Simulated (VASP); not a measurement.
Set up this calculation in VASP 6.6.1, as the native input.

```yaml
Task: single point
Functional: PBE
Potentials_or_basis: VASP PAW PBE potentials, release 64 (Si)
Cutoff: 520 eV
k_mesh: 2 × 2 × 2
Occupations: gaussian, width 0.02 eV
Spin: no spin polarisation
Dipole_correction: no
Further_INCAR_settings: LREAL = Auto; ALGO = Normal; EDIFF = 1e-07; NBANDS = 48
```

The structure of Si (a cell with a defect) lies in POSCAR:

```
Si
1.0
    0.0000000000      5.4300000000      5.4300000000
    5.4300000000      0.0000000000      5.4300000000
    5.4300000000      5.4300000000      0.0000000000
Si
17
Direct
   -0.0041767956     -0.0040397790     -0.0020745856
    0.1370745856      0.1372419890      0.0884348066
    0.0133618785      0.0134968692      0.4595863720
    0.1173837937      0.1175397790      0.6191244936
   -0.0041840700      0.5102901473     -0.0020809392
    0.1188533149      0.6240083794      0.1331185083
   -0.0123049724      0.5036486188      0.5049756906
    0.1174233886      0.6458957643      0.6191149171
    0.5101185083     -0.0040264273     -0.0020873849
    0.6238736648      0.1189876611      0.1330917127
    0.5035010129     -0.0121199816      0.5049468692
    0.6457623389      0.1175674954      0.6191161142
    0.4925014733      0.4926316759      0.0222012891
    0.6238575506      0.6240196133      0.1331046961
    0.5035174954      0.5036563536      0.5049635359
    0.6170369245      0.6172194291      0.6485382136
    0.2673660221      0.2675179558      0.6975457643
```

These files were run (other wordings do the same):

INCAR

```
SYSTEM = Si
PREC = Accurate
ENCUT = 520
EDIFF = 1E-7
ISMEAR = 0
SIGMA = 0.02
LREAL = Auto
LASPH = .True.
NELM = 60
ALGO = Normal
ISIF = 2
LWAVE = .False.
LCHARG = .True.
GGA = PE
LELF = .True.
LVHAR = .True.
NBANDS = 48
```

KPOINTS

```
Automatic mesh
0
Gamma
  2 2 2
  0 0 0
```

Potentials or basis: VASP PAW PBE potentials, release 64 (Si).

The run is started by

```console
$ cat potpaw_PBE.64/Si/POTCAR > POTCAR
$ mpirun -np 1 vasp_std > vasp.out
```

Results of the run:

```json
{
 "Pressure": "5.0 GPa",
 "Largest force": "0.288 eV/Å",
 "Band gap on the k mesh": "zero (bands 34 and 35 overlap by 0.14 eV)"
}
```

Caveat: the k points lie up to 0.50 Å⁻¹ apart.

It took 4.1 min on 1 thread of Intel(R) Xeon(R) Platinum 8175M CPU @ 2.50GHz (Skylake/Cascade Lake), with other jobs on the host, peak memory 0.47 GiB.
